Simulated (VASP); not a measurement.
A run of VASP 6.6.1 is set up as follows.

File INCAR:

```
SYSTEM = VGa15As16
PREC     = Accurate       ! precision mode
ENCUT    = 400            ! plane-wave cutoff, eV
EDIFF    = 1E-6           ! SCF threshold, eV
ISMEAR   = -1             ! smearing method
SIGMA    = 0.01           ! smearing width, eV
LREAL    = Auto         
LASPH    = .True.         ! aspherical terms in the spheres
NELM     = 120            ! most SCF steps
ALGO     = Normal         ! electronic algorithm
ISIF     = 2              ! what is computed and relaxed
LWAVE    = .False.        ! write WAVECAR
LCHARG   = .True.         ! write CHGCAR
GGA      = PE             ! functional
LELF     = .True.         ! ELF
LVHAR    = .True.       
NBANDS   = 166            ! bands
NELECT   = 286.0        
GGA_COMPAT= .False.
```

KPOINTS

```
Automatic mesh
0
Gamma
  2 2 2
  0.5 0.5 0.5
```

File POSCAR:

```
VGa15As16
1.0
   -5.6649742041      5.6649742041     -5.6649742041
    5.6649742041      5.6649742041      5.6649742041
    5.6649742041     -5.6649742041     -5.6649742041
Ga V As
15 1 16
Direct
   -0.0027288051     -0.0036667402     -0.0016068057
    0.0020072651      0.2493258303      0.7526100595
    0.0020943970      0.5024510391      0.4997131113
   -0.0028274121      0.7480141581      0.2465116304
    0.2502972960      0.0011541412      0.7526911269
    0.2503116610      0.5024325482      0.2514095279
    0.2503238018      0.7493407171     -0.0003126634
    0.5033276355      0.0012056148      0.4996786527
    0.5032759777      0.2493388310      0.2513812347
    0.4985084040      0.4975445794      0.0008968960
    0.4983894950      0.7504803484      0.7477370605
    0.7490065146     -0.0037085878      0.2466018570
    0.7503067997      0.2492640982     -0.0002899783
    0.7516319193      0.4975840749      0.7479051512
    0.7502806051      0.7493402636      0.4996540021
    0.2502230294      0.2493174315      0.4996112003
   -0.0006649707     -0.0015815291      0.7498965181
    0.0090563607      0.2493580867      0.4996105521
   -0.0006299980      0.4996145930      0.2487402263
    0.0000726522      0.7481767880     -0.0015664878
    0.2502026177      0.0081370797      0.4995939599
    0.2502745032      0.2493687425      0.2584546613
    0.2502554940      0.5002337363      0.0007885013
    0.2502946798      0.7505766405      0.7506404256
    0.5005761424     -0.0015490387      0.2487309274
    0.5012705745      0.2493450648      0.0008324357
    0.4914557896      0.4904202475      0.7407660130
    0.5012316748      0.7505941905      0.4996146321
    0.7490004189     -0.0010897842     -0.0016495241
    0.7514866308      0.2493625530      0.7506735804
    0.7514599794      0.5002588963      0.4996262448
    0.7490643905      0.7481278487      0.2493800953
```

Potentials or basis: VASP PAW PBE potentials, release 64 (Ga_d, V_sv, As).

Launch:

```sh
$ cat potpaw_PBE.64/Ga_d/POTCAR potpaw_PBE.64/V_sv/POTCAR potpaw_PBE.64/As/POTCAR > POTCAR
$ mpirun -np 1 vasp_std > vasp.out
```

Q: What does it give for the largest force?

A: 0.145 eV/Å.

Forces on the atoms (eV/Å):
```
Ga  -0.023 -0.070  0.025
Ga   0.024 -0.025 -0.068
Ga   0.022  0.068  0.026
Ga  -0.022 -0.023  0.069
Ga   0.069 -0.025 -0.022
Ga   0.069  0.022  0.024
Ga   0.000  0.000 -0.001
Ga  -0.023  0.067 -0.021
Ga  -0.023  0.023 -0.069
Ga   0.023 -0.068 -0.021
Ga   0.022  0.023  0.068
Ga  -0.071 -0.023  0.024
Ga  -0.001  0.001 -0.001
Ga  -0.069  0.022 -0.020
Ga  -0.001  0.000  0.000
V   -0.003  0.000  0.000
As   0.011  0.100 -0.013
As   0.083 -0.083  0.083
As   0.007  0.012 -0.097
As   0.101 -0.015  0.011
As  -0.081 -0.078 -0.079
As  -0.081  0.079  0.080
As  -0.094 -0.014 -0.022
As  -0.090  0.019  0.007
As   0.100  0.010 -0.011
As   0.015 -0.015  0.098
As   0.084  0.084 -0.084
As   0.012 -0.098  0.013
As  -0.014 -0.009 -0.101
As  -0.014  0.014  0.098
As  -0.013 -0.098 -0.011
As  -0.016  0.100  0.015
```

Caveat: the cell carries a net charge on a neutralising background, which shifts energy and pressure.

Time and hardware: the PBE single point behind this (32 atoms in its input) took 34 min of wall time on one MPI rank of Intel Xeon 8259CL. The host was shared, so the time is rough.
